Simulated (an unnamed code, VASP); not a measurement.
## One calculation of Si3N4, two programs

```
Si N
1.0
     7.60440    0.00000    0.00000
    -3.80220    6.58560    0.00000
     0.00000    0.00000    2.90630
Si N
6 8
Direct
  0.76848 0.17456 0.25000
  0.59392 0.76848 0.75000
  0.82544 0.59392 0.25000
  0.23152 0.82544 0.75000
  0.40608 0.23152 0.25000
  0.17456 0.40608 0.75000
  0.03050 0.33024 0.25000
  0.70026 0.03050 0.75000
  0.66976 0.70026 0.25000
  0.96950 0.66976 0.75000
  0.29974 0.96950 0.25000
  0.33024 0.29974 0.75000
  0.66667 0.33333 0.25000
  0.33333 0.66667 0.75000
```

Alike in both runs: task relaxation of the atoms; functional PBE; k mesh 4 × 4 × 8; occupations fermi-dirac, width 0.02 eV; no spin polarisation.

|  | VASP | unnamed code |
| --- | --- | --- |
| version | VASP 6.6.1 | unnamed code |
| potentials or method | VASP PAW PBE potentials, release 64 (Si, N) | plane-wave PAW, scalar-relativistic |
| plane-wave cutoff (eV) | 520 | 420 |
| valence electrons in the cell | 64 | 64 |

|  | VASP | unnamed code | unnamed code less VASP |
| --- | --- | --- | --- |
| gap on the k mesh at the Fermi level, each at its own relaxed structure (eV) | 4.34 | 4.35 | +0.011 |

The unnamed code's warnings: stress scf threshold loose.

Run times:

|  | VASP | unnamed code |
| --- | --- | --- |
| wall time | not given | 12 s |
| run on | 1 core | 1 thread |
| processor | virtual AMD Turin | not recorded |
| launch command | `mpirun -np 1 vasp_std > vasp.out` | `dft run input.yaml --threads 1 --pin off --max-ram 2560MiB --backend cpu --events-out ev --progress --plain --runs-dir out` |

Each run was timed once on a host shared with other jobs, which can slow it. The unnamed code's time covers its whole relaxation, of 2 steps. The unnamed code was a development build.
